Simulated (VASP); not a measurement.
A run of VASP 6.6.1:

File INCAR:

```
ALGO     = Normal         # electronic algorithm
EDIFF    = 1E-7           # SCF threshold, eV
ENCUT    = 520            # plane-wave cutoff, eV
GGA      = PE             # functional
ISIF     = 2              # what is computed and relaxed
ISMEAR   = -1             # smearing method
IVDW     = 12             # dispersion correction
LASPH    = T              # aspherical terms in the spheres
LCHARG   = F              # write CHGCAR
LREAL    = Auto         
LWAVE    = F              # write WAVECAR
NBANDS   = 154            # bands
NELM     = 60             # most SCF steps
PREC     = Accurate       # precision mode
SIGMA    = 0.02           # smearing width, eV
```

The input KPOINTS:

```
k-points
0
Gamma
  1 1 1
```

File POSCAR:

```
CF4
1.0
    8.9958830000      0.0000000000      0.0000000000
    0.0000000000      8.9958830000      0.0000000000
    0.0000000000      0.0000000000      8.9958830000
C F
8 32
Direct
    1.1531941889      0.3695134763      0.6445726339
    0.4457038848      0.5950610963      1.0388752277
    0.0407186265      0.3496377176      0.1926770279
    0.3028162994      0.7940743560      0.6000967331
    0.7894277860      0.7094912195      0.4774962058
    0.9549924115      0.8238212969      0.0376727888
    0.4641011894      0.0932426533      0.1667318261
    0.6258307272      0.1466115111      0.7063564522
    1.0359850167      0.4301412102      0.5772307177
    1.1341076801      0.2263479861      0.6653710370
    1.2823310397      0.3897227209      0.5752631509
    1.1638323887      0.4417687513      0.7759994211
    0.5794428407      0.6486633941      0.9747236597
    0.4695036607      0.5793094463      1.1795062252
    0.3371986941      0.6906714994      1.0218674476
    0.4266507246      0.4641123056      0.9847504686
    0.1676544704      0.4327868648      0.1990132597
   -0.0732001517      0.4357993540      0.2111743783
    0.0288354128      0.2963022085      0.0509344108
    0.0511678509      0.2371640449      0.2903661597
    0.3399443946      0.7796677658      0.7385378400
    0.1652311396      0.8672967401      0.5994742262
    0.3990047447      0.8773235490      0.5291865179
    0.2863754453      0.6692617056      0.5279637363
    0.7396049949      0.8555358045      0.4556973451
    0.9260903015      0.6995422239      0.4194807780
    0.8039010734      0.6889929538      0.6221512663
    0.6888929080      0.6176825555      0.4215039257
    0.9527358237      0.7291001895     -0.0755234367
    1.0313495629      0.9423644127     -0.0124834883
    0.8128718437      0.8550911567      0.0749676269
    1.0317497460      0.7654390347      0.1550931687
    0.5268521167      0.1571385488      0.0514902206
    0.4440698039      0.1894533310      0.2767154708
    0.3314516207      0.0387844084      0.1328941250
    0.5584776947     -0.0166075971      0.2028483474
    0.6783769865      0.2745033478      0.7685515696
    0.7156940569      0.0267455679      0.7165833526
    0.4921695847      0.1050814022      0.7697632350
    0.6090119225      0.1759582689      0.5601784728
```

Potentials or basis: VASP PAW PBE potentials, release 64 (C, F).

Command:

```bash
$ cat potpaw_PBE.64/C/POTCAR potpaw_PBE.64/F/POTCAR > POTCAR
$ mpirun -np 1 vasp_gam > vasp.out
```

Hardware: 1 thread of Intel(R) Xeon(R) 6975P-C (Granite Rapids), with other jobs on the host.

Question: How long does it take, and how much memory?

Answer: Wall time 110 s on 1 thread of Intel(R) Xeon(R) 6975P-C (Granite Rapids) (shared host), peak memory 0.64 GiB. Counts: scf iterations 20, k points 1.
